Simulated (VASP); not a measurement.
# Zr3BC4 (I-43m) in VASP: notebook

Runs on Zr3BC4. Level: PBE. Tasks: single point.

Everything below comes from runs of VASP 6.6.1. Logs are shortened: lines on timing, memory, paths and dates and some standing lists are left out, and cuts for length are marked.

**1. The cell of the first run**

Symmetry: I-43m, No. 217, cubic system. Conventional cell: a = 6.197 Å, b = 6.197 Å, c = 6.197 Å, α = 90.00°, β = 90.00°, γ = 90.00°. Zr (site symmetry -42m) has 8 C at 2.53 to 3.02 Å and 4 Zr at 3.10 Å and 2 B at 3.10 Å within 3.3 Å. Within 2.6 Å of B (site symmetry -43m) lie 4 C at 1.93 Å. C (site symmetry 3m) has 1 B at 1.93 Å and 3 Zr at 2.53 Å within 2.6 Å.

The cell was built from a structure type or drawn by symmetry, and may not be a known phase.

**2. Single point, PBE**

INCAR reads:

```
SYSTEM = Zr3BC4
PREC     = Accurate       ! precision mode
ENCUT    = 600            ! plane-wave cutoff, eV
EDIFF    = 1E-6           ! SCF threshold, eV
ISMEAR   = 0              ! smearing method
SIGMA    = 0.1            ! smearing width, eV
LREAL    = .FALSE.        ! projectors in reciprocal space
LASPH    = .TRUE.         ! aspherical terms in the spheres
NELM     = 120            ! most SCF steps
ALGO     = Normal         ! electronic algorithm
ISIF     = 2              ! what is computed and relaxed
LWAVE    = .FALSE.        ! write WAVECAR
LCHARG   = .TRUE.         ! write CHGCAR
GGA      = PE             ! functional
LELF     = .TRUE.         ! ELF
LVHAR    = .TRUE.       
NBANDS   = 38             ! bands
GGA_COMPAT= .FALSE.
```

KPOINTS reads:

```
Automatic mesh
0
G
  4 4 4
  0 0 0
```

POSCAR reads:

```
Zr3BC4
1.0
   -3.0983271100      3.0983271100      3.0983271100
    3.0983271100     -3.0983271100      3.0983271100
    3.0983271100      3.0983271100     -3.0983271100
Zr B C
3 1 4
Direct
    0.0000000000      0.5000000000      0.5000000000
    0.5000000000      0.0000000000      0.5000000000
    0.5000000000      0.5000000000      0.0000000000
    0.0000000000      0.0000000000      0.0000000000
    0.3600000100      0.3600000100      0.3600000100
    0.6399999900      0.0000000000      0.0000000000
    0.0000000000      0.0000000000      0.6399999900
    0.0000000000      0.6399999900      0.0000000000
```

Potentials or basis: VASP PAW PBE potentials, release 64 (Zr_sv, B, C).

Command:

```bash
cat potpaw_PBE.64/Zr_sv/POTCAR potpaw_PBE.64/B/POTCAR potpaw_PBE.64/C/POTCAR > POTCAR
mpirun -np 1 vasp_std > vasp.out
```

OUTCAR:

```text
SYSTEM = Zr3BC4
   PREC = Accurate
   ENCUT = 600
   EDIFF = 1E-6
   ISMEAR = 0
   LREAL = .FALSE.
   LASPH = .TRUE.
   NELM = 120
   ISIF = 2
   GGA = PE

 ion  position               nearest neighbor table
   1  0.000  0.500  0.500-   5 2.53   7 2.53   8 2.53   6 2.53   2 3.10   3 3.10   3 3.10   2 3.10

   2  0.500  0.000  0.500-   5 2.53   6 2.53   7 2.53   8 2.53   1 3.10   3 3.10   3 3.10   1 3.10

   3  0.500  0.500  0.000-   5 2.53   6 2.53   8 2.53   7 2.53   1 3.10   2 3.10   1 3.10   2 3.10

   4  0.000  0.000  0.000-   5 1.93   6 1.93   7 1.93   8 1.93
   5  0.360  0.360  0.360-   4 1.93   2 2.53   3 2.53   1 2.53
   6  0.640  0.000  0.000-   4 1.93   1 2.53   2 2.53   3 2.53
   7  0.000  0.000  0.640-   4 1.93   3 2.53   1 2.53   2 2.53
   8  0.000  0.640  0.000-   4 1.93   2 2.53   1 2.53   3 2.53

  LATTYP: Found a body centered cubic cell.
 ALAT       =     6.1966542200

  Lattice vectors:

 A1 = (  -3.0983271100,   3.0983271100,   3.0983271100)
 A2 = (   3.0983271100,  -3.0983271100,   3.0983271100)
 A3 = (   3.0983271100,   3.0983271100,  -3.0983271100)

Analysis of symmetry for initial positions (statically):
=====================================================================
 Subroutine PRICEL returns:
 Original cell was already a primitive cell.

 Routine SETGRP: Setting up the symmetry group for a
 body centered cubic supercell.

 Subroutine GETGRP returns: Found 24 space group operations
 (whereof 24 operations were pure point group operations)
 out of a pool of 48 trial point group operations.

The static configuration has the point symmetry T_d .

Analysis of symmetry for dynamics (positions and initial velocities):
=====================================================================
 Subroutine PRICEL returns:
 Original cell was already a primitive cell.

 Routine SETGRP: Setting up the symmetry group for a
 body centered cubic supercell.

 Subroutine GETGRP returns: Found 24 space group operations
 (whereof 24 operations were pure point group operations)
 out of a pool of 48 trial point group operations.

The dynamic configuration has the point symmetry T_d .

 Subroutine INISYM returns: Found 24 space group operations
 (whereof 24 operations are pure point group operations),
[... 91 lines left out ...]
   EDIFF  = 0.1E-05   stopping-criterion for ELM
   LREAL  =      F    real-space projection
   EDIFFG = 0.1E-04   stopping-criterion for IOM
   NSW    =      0    number of steps for IOM
   IBRION =     -1    ionic relax: 0-MD 1-quasi-New 2-CG
   NFREE  =      0    steps in history (QN), initial steepest desc. (CG)
   ISIF   =      2    stress and relaxation
   ISYM   =      2    0-nonsym 1-usesym 2-fastsym
   POTIM  = 0.5000    time-step for ionic-motion
   TEBEG  =    0.0;   TEEND  =   0.0 temperature during run
   PSTRESS=    0.0 pullay stress
   NELECT =      55.0000    total number of electrons
   NUPDOWN=      -1.0000    fix difference up-down
   EMIN   =  10.00;   EMAX   =-10.00  energy-range for DOS
   EFERMI =   0.00;   METHOD = LEGACY
   ISMEAR =     0;   SIGMA  =   0.10  broadening in eV -4-tet -1-fermi 0-gaus
   EFERMI_NEDOS =   21; number of points for ismear=-14 and -15
   IALGO  =     38    algorithm
   IMIX   =      4    mixing-type and parameters
     AMIX     =   0.40;   BMIX     =  1.00
     AMIX_MAG =   1.60;   BMIX_MAG =  1.00
  volume/ion in A,a.u.               =      14.87       100.36
  Fermi-wavevector in a.u.,A,eV,Ry     =   1.265849  2.392107 21.801607  1.602373
  Thomas-Fermi vector in A             =   2.399080
   LORBIT       =      0    0 simple, 1 ext, 2 COOP (PROOUT), +10 PAW based schemes
   GGA     = PE    functional components
   LHFCALC =     F    Hartree Fock is set to
   AEXX    =    0.0000 exact exchange contribution
   IVDW    =     0    specifies the selected vdW correction
   LEPSILON=     F    determine dielectric tensor
   LRPA    =     F    only Hartree local field effects (RPA)
 non-spin polarized calculation
 Gauss-broadening in eV      SIGMA  =   0.10
  energy-cutoff  :      600.00
  volume of cell :      118.97
 maximum number of plane-waves:      4028
 NGX is ok and might be reduce to    48
   NGX = 21   NGY = 21   NGZ = 21

 number of electron      55.0000001 magnetization

 Free energy of the ion-electron system (eV)
  ---------------------------------------------------
  ext. energy  EPLUGINS =         0.00000000
  ---------------------------------------------------
  free energy    TOTEN  =       -63.30431030 eV

  energy without entropy =      -63.28561826  energy(sigma->0) =      -63.29496428

 E-fermi :   6.5210     XC(G=0): -10.9448

 val. band max:        6.3962330640   @ k =  -0.2500   0.2500   0.2500
 cond. band min:       6.5820474052   @ k =   0.2500   0.0000   0.0000
 fundamental gap:      0.1858143412
 Fermi energy:         6.5210432667

 k-point     1 :       0.0000    0.0000    0.0000
  band No.  band energies     occupation
      1     -42.7502      2.00000
      2     -42.6486      2.00000
      3     -42.6486      2.00000
      4     -21.0235      2.00000
      5     -21.0235      2.00000
      6     -21.0235      2.00000
[... 317 lines left out ...]
     37      10.9895      0.00000
     38      10.9895      0.00000

------------------------ aborting loop because EDIFF is reached ----------------------------------------

  FORCE on cell =-STRESS in cart. coord.  units (eV):
  Direction    XX          YY          ZZ          XY          YZ          ZX
  --------------------------------------------------------------------------------------
  -------------------------------------------------------------------------------------
  Total      -24.5106795    -24.5106795    -24.5106795      0.0000000      0.0000000     -0.0000000
  in kB     -330.0837477   -330.0837477   -330.0837477      0.0000000      0.0000000     -0.0000000
  external PRESSURE =    -330.0837477 kB  Pullay stress =       0.0000000 kB

 VOLUME and BASIS-vectors are now :
 -----------------------------------------------------------------------------
  energy-cutoff  :      600.00
  volume of cell :      118.97
      direct lattice vectors                 reciprocal lattice vectors
    -3.098327110  3.098327110  3.098327110     0.000000000  0.161377409  0.161377409
     3.098327110 -3.098327110  3.098327110     0.161377409  0.000000000  0.161377409
     3.098327110  3.098327110 -3.098327110     0.161377409  0.161377409  0.000000000

 POSITION                                       TOTAL-FORCE (eV/Angst)
 -----------------------------------------------------------------------------------
      3.09833      0.00000      0.00000         0.000000      0.000000      0.000000
      0.00000      3.09833      0.00000        -0.000000      0.000000     -0.000000
      0.00000      0.00000      3.09833         0.000000      0.000000     -0.000000
      0.00000      0.00000      0.00000         0.000000      0.000000     -0.000000
      1.11540      1.11540      1.11540        -0.646326     -0.646326     -0.646326
     -1.98293      1.98293      1.98293        -0.646326      0.646326      0.646326
      1.98293      1.98293     -1.98293         0.646326      0.646326     -0.646326
      1.98293     -1.98293      1.98293         0.646326     -0.646326      0.646326
 -----------------------------------------------------------------------------------
    total drift:                                0.000001      0.000001      0.000001

  FREE ENERGIE OF THE ION-ELECTRON SYSTEM (eV)
  ---------------------------------------------------
  free  energy   TOTEN  =       -63.3043102965 eV

  energy  without entropy=      -63.2856182626  energy(sigma->0) =      -63.29496428
```

stdout:

```text
POSCAR found type information on POSCAR ZrB C
 POSCAR found :  3 types and       8 ions
 scaLAPACK will be used
 LDA part: xc-table for (Slater+PW92), standard interpolation
 POSCAR, INCAR and KPOINTS ok, starting setup
 FFT: planning ... GRIDC
 FFT: planning ... GRID_SOFT
 FFT: planning ... GRID
 WAVECAR not read
 entering main loop
```

Wall time 71 s (1 thread of Intel Xeon Platinum 8488C (Sapphire Rapids), shared host); peak memory 0.33 GiB.

What came out:

```yaml
Free_energy: -63.3043 eV
Pressure: -33.0 GPa
Largest_force: 1.119 eV/Å
Band_gap_on_the_k_mesh: zero (an odd number of electrons rules out a gap without spin polarisation)
```

Forces on the atoms (eV/Å):
```
Zr   0.000  0.000  0.000
Zr   0.000  0.000  0.000
Zr   0.000  0.000  0.000
B    0.000  0.000  0.000
C   -0.646 -0.646 -0.646
C   -0.646  0.646  0.646
C    0.646  0.646 -0.646
C    0.646 -0.646  0.646
```

Levels at points of the mesh, in eV from the Fermi level:
```csv
k point,band 25,band 26,band 27,band 28,band 29,band 30
"(0.00, 0.00, 0.00)",-1.36,-0.49,-0.49,0.68,0.68,0.68
"(0.50, 0.00, 0.00)",-1.66,-1.23,-0.54,0.30,0.58,1.66
"(0.50, 0.50, 0.50)",-1.19,-0.82,-0.53,-0.53,-0.53,0.31
```

Caveat: the cell stands under tension; forces of over 1 eV/Å act on the atoms, so gaps and moduli don't describe the material at rest.

**3. Single point, PBE, collinear spin**

This run uses another cell than the first one, of 11.23 Å³/atom.

INCAR reads:

```
SYSTEM = Zr3BC4
ALGO = Normal
EDIFF = 1E-6
ENCUT = 600
GGA = PE
GGA_COMPAT = .False.
ISIF = 2
ISMEAR = 0
ISPIN = 2
LASPH = .True.
LCHARG = .True.
LELF = .True.
LMAXMIX = 4
LORBIT = 11
LREAL = .False.
LVHAR = .True.
LWAVE = .False.
MAGMOM = 1 1 1 0 0 0 0 0
NBANDS = 42
NELM = 200
PREC = Accurate
SIGMA = 0.1
```

KPOINTS reads:

```
k-points
0
Gamma
  4 4 4
  0 0 0
```

POSCAR reads:

```
Zr3BC4
1.0
   -2.8214172431      2.8214172431      2.8214172431
    2.8214172431     -2.8214172431      2.8214172431
    2.8214172431      2.8214172431     -2.8214172431
Zr B C
3 1 4
Direct
    0.0000000000      0.5000000000      0.5000000000
    0.5000000000      0.0000000000      0.5000000000
    0.5000000000      0.5000000000      0.0000000000
    0.0000000000      0.0000000000      0.0000000000
    0.3566310566      0.3566310566      0.3566310566
    0.6433689434      0.0000000000      0.0000000000
    0.0000000000      0.0000000000      0.6433689434
    0.0000000000      0.6433689434      0.0000000000
```

Potentials or basis: VASP PAW PBE potentials, release 64 (Zr_sv, B, C).

Command:

```bash
cat potpaw_PBE.64/Zr_sv/POTCAR potpaw_PBE.64/B/POTCAR potpaw_PBE.64/C/POTCAR > POTCAR
mpirun -np 1 vasp_std > vasp.out
```

It took 1.7 min on 1 thread of Intel Xeon Platinum 8488C (Sapphire Rapids), shared host; peak memory 0.3 GiB.

It converged, with:

```yaml
Free_energy: -67.1507 eV
Pressure: -0.1 GPa
Largest_force: 0.035 eV/Å
Net_moment: 0.00 μB per cell
Valence_electrons_inside_the_program's_atomic_spheres: Zr 9.98; B 1.80; C 2.33
```

Forces on the atoms (eV/Å):
```
Zr   0.000  0.000  0.000
Zr   0.000  0.000  0.000
Zr   0.000  0.000  0.000
B    0.000  0.000  0.000
C    0.020  0.020  0.020
C    0.020 -0.020 -0.020
C   -0.020 -0.020  0.020
C   -0.020  0.020 -0.020
```

Levels at points of the mesh, in eV from the Fermi level:
Spin up:
```
           k point  band 25  band 26  band 27  band 28  band 29  band 30
(0.00, 0.00, 0.00)    -1.41    -0.43    -0.43     0.91     0.91     0.91
(0.50, 0.00, 0.00)    -2.45    -1.31    -0.70     0.48     0.75     2.35
(0.50, 0.50, 0.50)    -1.64    -1.20    -0.84    -0.84    -0.84     0.15
```
Spin down:
| k point | band 23 | band 24 | band 25 | band 26 | band 27 | band 28 | band 29 | band 30 | band 31 | band 32 |
| --- | --- | --- | --- | --- | --- | --- | --- | --- | --- | --- |
| (0.00, 0.00, 0.00) | -1.41 | -1.41 | -1.41 | -0.43 | -0.43 | 0.91 | 0.91 | 0.91 | 2.49 | 3.32 |
| (0.50, 0.00, 0.00) | -2.53 | -2.52 | -2.45 | -1.31 | -0.70 | 0.48 | 0.75 | 2.35 | 2.42 | 2.63 |
| (0.50, 0.50, 0.50) | -1.64 | -1.64 | -1.64 | -1.19 | -0.84 | -0.84 | -0.84 | 0.15 | 0.15 | 3.58 |

Caveat: the k points lie up to 0.39 Å⁻¹ apart.
